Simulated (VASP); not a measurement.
# TiB (Pnma) in VASP: single point with PBEsol

Aim: the single point of TiB with PBEsol.

Everything below comes from runs of VASP 6.6.1. Logs are shortened: lines on timing, memory, paths and dates and some standing lists are left out, and cuts for length are marked.

**1. The cell of the first run**

Symmetry: Pnma, No. 62, orthorhombic system. The conventional cell has a = 6.058 Å, b = 3.033 Å, c = 4.526 Å, α = 90.00°, β = 90.00°, γ = 90.00°. Ti (site symmetry m) has 7 B at 2.33 to 2.52 Å and 8 Ti at 2.85 to 3.03 Å within 3.1 Å. Within 2.4 Å of B (site symmetry m) lie 2 B at 1.80 Å and 6 Ti at 2.33 to 2.36 Å.

**2. Single point, PBEsol**

Input file INCAR:

```
SYSTEM = TiB
PREC = Accurate ; ENCUT = 500
EDIFF = 1E-6 ; ISMEAR = 0
SIGMA = 0.1 ; LREAL = .False.
LASPH = .True. ; NELM = 120
ALGO = Normal ; ISIF = 2
LWAVE = .False. ; LCHARG = .False.
GGA = PS ; NBANDS = 40
GGA_COMPAT = .False.
```

Input file KPOINTS:

```
regular mesh
0
Gamma
  6 12 8
  0 0 0
```

Input file POSCAR:

```
TiB
1.0
    6.0582800798      0.0000000000      0.0000000000
    0.0000000000      3.0326330086      0.0000000000
    0.0000000000      0.0000000000      4.5263605937
Ti B
4 4
Direct
    0.6773844104      0.2500000000      0.3780253657
    0.3226155896      0.7500000000      0.6219746343
    0.8226155896      0.7500000000      0.8780253657
    0.1773844104      0.2500000000      0.1219746343
    0.5301914863      0.2500000000      0.8999112545
    0.4698085137      0.7500000000      0.1000887455
    0.9698085137      0.7500000000      0.3999112545
    0.0301914863      0.2500000000      0.6000887455
```

Potentials or basis: VASP PAW PBE potentials, release 64 (Ti_sv, B).

Launch:

```
$ cat potpaw_PBE.64/Ti_sv/POTCAR potpaw_PBE.64/B/POTCAR > POTCAR
$ mpirun -np 1 vasp_std > vasp.out
```

OUTCAR:

```text
SYSTEM = TiB
   PREC = Accurate
   ENCUT = 500
   EDIFF = 1E-6
   ISMEAR = 0
   LREAL = .False.
   LASPH = .True.
   NELM = 120
   ISIF = 2
   GGA = PS

 ion  position               nearest neighbor table
   1  0.677  0.250  0.378-   7 2.33   7 2.33   6 2.34   6 2.34   5 2.34   8 2.36   5 2.52   2 2.85
                             2 2.85   3 2.86   3 2.86   3 2.86   3 2.86
   2  0.323  0.750  0.622-   8 2.33   8 2.33   5 2.34   5 2.34   6 2.34   7 2.36   6 2.52   1 2.85
                             1 2.85   4 2.86   4 2.86   4 2.86   4 2.86
   3  0.823  0.750  0.878-   5 2.33   5 2.33   8 2.34   8 2.34   7 2.34   6 2.36   7 2.52   4 2.85
                             4 2.85   1 2.86   1 2.86   1 2.86   1 2.86
   4  0.177  0.250  0.122-   6 2.33   6 2.33   7 2.34   7 2.34   8 2.34   5 2.36   8 2.52   3 2.85
                             3 2.85   2 2.86   2 2.86   2 2.86   2 2.86
   5  0.530  0.250  0.900-   6 1.80   6 1.80   3 2.33   3 2.33   2 2.34   2 2.34   1 2.34   4 2.36
                             1 2.52
   6  0.470  0.750  0.100-   5 1.80   5 1.80   4 2.33   4 2.33   1 2.34   1 2.34   2 2.34   3 2.36
                             2 2.52
   7  0.970  0.750  0.400-   8 1.80   8 1.80   1 2.33   1 2.33   4 2.34   4 2.34   3 2.34   2 2.36
                             3 2.52
   8  0.030  0.250  0.600-   7 1.80   7 1.80   2 2.33   2 2.33   3 2.34   3 2.34   4 2.34   1 2.36
                             4 2.52

  LATTYP: Found a simple orthorhombic cell.
 ALAT       =     3.0326330086
 B/A-ratio  =     1.4925513839
 C/A-ratio  =     1.9976964119

  Lattice vectors:

 A1 = (   0.0000000000,   3.0326330086,   0.0000000000)
 A2 = (   0.0000000000,   0.0000000000,   4.5263605937)
 A3 = (   6.0582800798,   0.0000000000,   0.0000000000)

Analysis of symmetry for initial positions (statically):
=====================================================================
 Subroutine PRICEL returns:
 Original cell was already a primitive cell.

 Routine SETGRP: Setting up the symmetry group for a
 simple orthorhombic supercell.

 Subroutine GETGRP returns: Found  8 space group operations
 (whereof  2 operations were pure point group operations)
 out of a pool of  8 trial point group operations.

The static configuration has the point symmetry S_2 .
 The point group associated with its full space group is D_2h.

Analysis of symmetry for dynamics (positions and initial velocities):
=====================================================================
 Subroutine PRICEL returns:
 Original cell was already a primitive cell.

 Routine SETGRP: Setting up the symmetry group for a
 simple orthorhombic supercell.

 Subroutine GETGRP returns: Found  8 space group operations
 (whereof  2 operations were pure point group operations)
 out of a pool of  8 trial point group operations.

The dynamic configuration has the point symmetry S_2 .
 The point group associated with its full space group is D_2h.

 Subroutine INISYM returns: Found  8 space group operations
 (whereof  2 operations are pure point group operations),
 and found     1 'primitive' translations

----------------------------------------------------------------------------------------

                                     Primitive cell

  volume of cell :      83.1607

  direct lattice vectors                    reciprocal lattice vectors
     6.058280080  0.000000000  0.000000000     0.165063349  0.000000000  0.000000000
     0.000000000  3.032633009  0.000000000     0.000000000  0.329746460  0.000000000
     0.000000000  0.000000000  4.526360594     0.000000000  0.000000000  0.220928046

  length of vectors
     6.058280080  3.032633009  4.526360594     0.165063349  0.329746460  0.220928046

  position of ions in fractional coordinates (direct lattice)
     0.677384410  0.250000000  0.378025366
     0.322615590  0.750000000  0.621974634
     0.822615590  0.750000000  0.878025366
     0.177384410  0.250000000  0.121974634
     0.530191486  0.250000000  0.899911254
     0.469808514  0.750000000  0.100088746
     0.969808514  0.750000000  0.399911254
     0.030191486  0.250000000  0.600088746

  ion indices of the primitive-cell ions
   primitive index   ion index
                 1           1
                 2           2
                 3           3
                 4           4
                 5           5
                 6           6
                 7           7
                 8           8

----------------------------------------------------------------------------------------

 KPOINTS: regular mesh

Automatic generation of k-mesh.
 Grid dimensions read from file:
 generate k-points for:    6   12    8

 Generating k-lattice:

  Cartesian coordinates                     Fractional coordinates (reciprocal lattice)
     0.027510558  0.000000000  0.000000000     0.166666667  0.000000000  0.000000000
     0.000000000  0.027478872  0.000000000     0.000000000  0.083333333  0.000000000
     0.000000000  0.000000000  0.027616006     0.000000000  0.000000000  0.125000000

  Length of vectors
     0.027510558  0.027478872  0.027616006

  Shift w.r.t. Gamma in fractional coordinates (k-lattice)
     0.000000000  0.000000000  0.000000000

 Subroutine IBZKPT returns following result:
 ===========================================

 Found    140 irreducible k-points:

 Following reciprocal coordinates:
            Coordinates               Weight
  0.000000  0.000000  0.000000      1.000000
  0.166667  0.000000  0.000000      2.000000
  0.333333  0.000000  0.000000      2.000000
  0.500000  0.000000  0.000000      1.000000
  0.000000  0.083333  0.000000      2.000000
  0.166667  0.083333  0.000000      4.000000
[... 16 lines left out ...]
  0.333333  0.416667  0.000000      4.000000
  0.500000  0.416667  0.000000      2.000000
 [... further k-points ...]
   k-points           NKPTS =    140   k-points in BZ     NKDIM =    140   number of bands    NBANDS=     40
   number of dos      NEDOS =    301   number of ions     NIONS =      8
   total plane-waves  NPLWV =  41472
   dimension x,y,z NGX =    48 NGY =   24 NGZ =   36
   dimension x,y,z NGXF=    96 NGYF=   48 NGZF=   72
   ions per type =               4   4
   NGX,Y,Z   is equivalent  to a cutoff of  13.17, 13.16, 13.22 a.u.
   NGXF,Y,Z  is equivalent  to a cutoff of  26.34, 26.31, 26.44 a.u.
 SYSTEM =  TiB
   PREC   = accura    normal or accurate (medium, high low for compatibility)
   ISTART =      0    job   : 0-new  1-cont  2-samecut
   ICHARG =      2    charge: 1-file 2-atom 10-const
   ISPIN  =      1    spin polarized calculation?
   LNONCOLLINEAR =      F non collinear calculations
   LSORBIT =      F    spin-orbit coupling
   LASPH  =      T    aspherical Exc in radial PAW
   ENCUT  =  500.0 eV  36.75 Ry    6.06 a.u.  11.05  5.53  8.25*2*pi/ulx,y,z
   NELM   =    120;   NELMIN=  2; NELMDL= -5     # of ELM steps
   EDIFF  = 0.1E-05   stopping-criterion for ELM
   LREAL  =      F    real-space projection
   EDIFFG = 0.1E-04   stopping-criterion for IOM
   NSW    =      0    number of steps for IOM
   IBRION =     -1    ionic relax: 0-MD 1-quasi-New 2-CG
   NFREE  =      0    steps in history (QN), initial steepest desc. (CG)
   ISIF   =      2    stress and relaxation
   ISYM   =      2    0-nonsym 1-usesym 2-fastsym
   POTIM  = 0.5000    time-step for ionic-motion
   TEBEG  =    0.0;   TEEND  =   0.0 temperature during run
   PSTRESS=    0.0 pullay stress
   NELECT =      60.0000    total number of electrons
   NUPDOWN=      -1.0000    fix difference up-down
   EMIN   =  10.00;   EMAX   =-10.00  energy-range for DOS
   EFERMI =   0.00;   METHOD = LEGACY
   ISMEAR =     0;   SIGMA  =   0.10  broadening in eV -4-tet -1-fermi 0-gaus
   EFERMI_NEDOS =   21; number of points for ismear=-14 and -15
   IALGO  =     38    algorithm
   IMIX   =      4    mixing-type and parameters
     AMIX     =   0.40;   BMIX     =  1.00
     AMIX_MAG =   1.60;   BMIX_MAG =  1.00
  volume/ion in A,a.u.               =      10.40        70.15
  Fermi-wavevector in a.u.,A,eV,Ry     =   1.468315  2.774712 29.333452  2.155948
  Thomas-Fermi vector in A             =   2.583827
   LORBIT       =      0    0 simple, 1 ext, 2 COOP (PROOUT), +10 PAW based schemes
   GGA     = PS    functional components
   LHFCALC =     F    Hartree Fock is set to
   AEXX    =    0.0000 exact exchange contribution
   IVDW    =     0    specifies the selected vdW correction
   LEPSILON=     F    determine dielectric tensor
   LRPA    =     F    only Hartree local field effects (RPA)
 non-spin polarized calculation
 Gauss-broadening in eV      SIGMA  =   0.10
  energy-cutoff  :      500.00
  volume of cell :       83.16
 maximum number of plane-waves:      2148
 NGX is ok and might be reduce to    48

 number of electron      60.0000007 magnetization

 Free energy of the ion-electron system (eV)
  ---------------------------------------------------
  ext. energy  EPLUGINS =         0.00000000
  ---------------------------------------------------
  free energy    TOTEN  =       -68.62014583 eV

  energy without entropy =      -68.60087683  energy(sigma->0) =      -68.61051133

 E-fermi :   8.8387     XC(G=0): -12.6022

 val. band max:        8.8383810853   @ k =   0.5000   0.3333   0.5000
 cond. band min:       8.8398484250   @ k =   0.1667   0.1667   0.0000
 fundamental gap:      0.0014673398
 Fermi energy:         8.8387396112

 k-point     1 :       0.0000    0.0000    0.0000
  band No.  band energies     occupation
      1     -47.1527      2.00000
      2     -47.0879      2.00000
      3     -47.0368      2.00000
      4     -46.9967      2.00000
      5     -23.7454      2.00000
      6     -23.7366      2.00000
[... 32 lines left out ...]
     39      11.9332      0.00000
     40      12.5341      0.00000

 k-point     2 :       0.1667    0.0000    0.0000
  band No.  band energies     occupation
      1     -47.1496      2.00000
      2     -47.0951      2.00000
      3     -47.0313      2.00000
      4     -46.9982      2.00000
      5     -23.7483      2.00000
      6     -23.7414      2.00000
[... 32 lines left out ...]
     39      12.1770      0.00000
     40      12.5257      0.00000

 k-point     3 :       0.3333    0.0000    0.0000
  band No.  band energies     occupation
      1     -47.1404      2.00000
      2     -47.1103      2.00000
      3     -47.0207      2.00000
      4     -47.0029      2.00000
      5     -23.7546      2.00000
      6     -23.7510      2.00000
[... 32 lines left out ...]
     39      12.2148      0.00000
     40      12.2946      0.00000

 k-point     4 :       0.5000    0.0000    0.0000
  band No.  band energies     occupation
      1     -47.1266      2.00000
      2     -47.1266      2.00000
      3     -47.0105      2.00000
      4     -47.0105      2.00000
      5     -23.7567      2.00000
      6     -23.7567      2.00000
[... 32 lines left out ...]
     39      12.0863      0.00000
     40      12.0863      0.00000
[... 772 lines left out ...]
     39      12.5751      0.00000
     40      12.5774      0.00000

 k-point    23 :       0.3333    0.4167    0.0000
  band No.  band energies     occupation
      1     -47.0649      2.00000
      2     -47.0524      2.00000
      3     -47.0291      2.00000
      4     -47.0291      2.00000
      5     -23.6884      2.00000
      6     -23.6438      2.00000
[... 32 lines left out ...]
     39      12.5650      0.00000
     40      12.5812      0.00000

 k-point    24 :       0.5000    0.4167    0.0000
  band No.  band energies     occupation
      1     -47.0589      2.00000
      2     -47.0589      2.00000
      3     -47.0288      2.00000
      4     -47.0288      2.00000
      5     -23.6547      2.00000
      6     -23.6547      2.00000
[... 32 lines left out ...]
     39      12.5035      0.00000
     40      12.5035      0.00000

 [... further k-points ...]

------------------------ aborting loop because EDIFF is reached ----------------------------------------

  FORCE on cell =-STRESS in cart. coord.  units (eV):
  Direction    XX          YY          ZZ          XY          YZ          ZX
  --------------------------------------------------------------------------------------
  -------------------------------------------------------------------------------------
  Total        0.0884622      0.0951334      0.0631291      0.0000000     -0.0000000      0.0000000
  in kB        1.7043154      1.8328421      1.2162463      0.0000000     -0.0000000      0.0000000
  external PRESSURE =       1.5844679 kB  Pullay stress =       0.0000000 kB

 VOLUME and BASIS-vectors are now :
 -----------------------------------------------------------------------------
  energy-cutoff  :      500.00
  volume of cell :       83.16
      direct lattice vectors                 reciprocal lattice vectors
     6.058280080  0.000000000  0.000000000     0.165063349  0.000000000  0.000000000
     0.000000000  3.032633009  0.000000000     0.000000000  0.329746460  0.000000000
     0.000000000  0.000000000  4.526360594     0.000000000  0.000000000  0.220928046

 POSITION                                       TOTAL-FORCE (eV/Angst)
 -----------------------------------------------------------------------------------
      4.10378      0.75816      1.71108        -0.005199      0.000000      0.005512
      1.95450      2.27447      2.81528         0.005199     -0.000000     -0.005512
      4.98364      2.27447      3.97426         0.005199      0.000000      0.005512
      1.07464      0.75816      0.55210        -0.005199      0.000000     -0.005512
      3.21205      0.75816      4.07332         0.002778      0.000000     -0.006758
      2.84623      2.27447      0.45304        -0.002778      0.000000      0.006758
      5.87537      2.27447      1.81014        -0.002778      0.000000     -0.006758
      0.18291      0.75816      2.71622         0.002778      0.000000      0.006758
 -----------------------------------------------------------------------------------
    total drift:                                0.000000     -0.000000     -0.000000

  FREE ENERGIE OF THE ION-ELECTRON SYSTEM (eV)
  ---------------------------------------------------
  free  energy   TOTEN  =       -68.6201458269 eV

  energy  without entropy=      -68.6008768294  energy(sigma->0) =      -68.61051133
```

Run time: 7.8 min. Hardware: 1 thread of Oxide Virtual Turin-like, shared host; peak memory 0.39 GiB.

Results:

* Free energy: -68.6201 eV
* Pressure: 0.2 GPa
* Largest force: 0.008 eV/Å
* Band gap on the k mesh: zero (bands 30 and 31 overlap by 1.72 eV)

Forces in eV/Å, atoms in the order of the input:
```
Ti  -0.005  0.000  0.006
Ti   0.005  0.000 -0.006
Ti   0.005  0.000  0.006
Ti  -0.005  0.000 -0.006
B    0.003  0.000 -0.007
B   -0.003  0.000  0.007
B   -0.003  0.000 -0.007
B    0.003  0.000  0.007
```

Levels at points of the mesh, in eV from the Fermi level:
| k point | band 27 | band 28 | band 29 | band 30 | band 31 | band 32 | band 33 | band 34 |
| --- | --- | --- | --- | --- | --- | --- | --- | --- |
| (0.00, 0.00, 0.00) | -0.97 | -0.64 | 0.63 | 0.81 | 0.95 | 1.25 | 1.53 | 1.68 |
| (0.50, 0.00, 0.00) | -1.11 | -1.11 | 0.48 | 0.48 | 0.83 | 0.83 | 1.78 | 1.78 |
| (0.00, 0.50, 0.00) | -1.93 | -1.93 | -0.84 | -0.84 | -0.33 | -0.33 | 3.06 | 3.06 |
| (0.50, 0.50, 0.00) | -1.94 | -1.94 | -0.70 | -0.70 | -0.70 | -0.70 | 3.35 | 3.35 |
| (0.00, 0.00, 0.50) | -0.91 | -0.91 | -0.08 | -0.08 | 1.64 | 1.64 | 2.12 | 2.12 |
| (0.50, 0.00, 0.50) | -1.19 | -1.19 | 0.28 | 0.28 | 1.09 | 1.09 | 2.00 | 2.00 |
| (0.00, 0.50, 0.50) | -1.32 | -1.32 | 0.07 | 0.07 | 0.61 | 0.61 | 1.07 | 1.07 |
| (0.50, 0.50, 0.50) | -1.68 | -1.68 | -0.46 | -0.46 | -0.46 | -0.46 | 2.56 | 2.56 |

Caveat: the PAW data sets were made with another functional, which shifts forces and pressure a little.
